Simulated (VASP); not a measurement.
Here is a VASP 6.6.1 calculation.

INCAR

```
ALGO = Normal
EDIFF = 1E-6
ENCUT = 520
GGA = PE
ISIF = 2
ISMEAR = -1
LASPH = True
LCHARG = False
LREAL = False
LWAVE = False
NBANDS = 16
NELM = 80
PREC = Accurate
SIGMA = 0.02
```

Contents of KPOINTS:

```
k-points
0
Gamma
  8 8 8
```

File POSCAR:

```
CuI
1.0
    0.0000000000      3.0120290779      3.0120290779
    3.0722696594      0.0000000000      3.0120290779
    3.0722696594      3.0120290779      0.0000000000
Cu I
1 1
Direct
    0.0000000000      0.0000000000      0.0000000000
    0.2500000000      0.2500000000      0.2500000000
```

Potentials or basis: VASP PAW PBE potentials, release 64 (Cu, I).

The run is started by

```bash
$ cat potpaw_PBE.64/Cu/POTCAR potpaw_PBE.64/I/POTCAR > POTCAR
$ mpirun -np 1 vasp_std > vasp.out
```

(1) What does it give for the pressure?

(2) Estimate the band gap on the k mesh.

## Answers

(1) 0.3 GPa.

(2) 1.13 eV.

Caveat: the cell differs from its parent crystal (uniaxial x strain +2.0%); spin-orbit coupling is left out, which moves the levels of the heavy elements.

Timing: the PBE single point behind this (2 atoms in its input) took 16 s (wall time) on one MPI rank of Intel Xeon 6975P-C (Granite Rapids). The host was shared, so the time is rough.
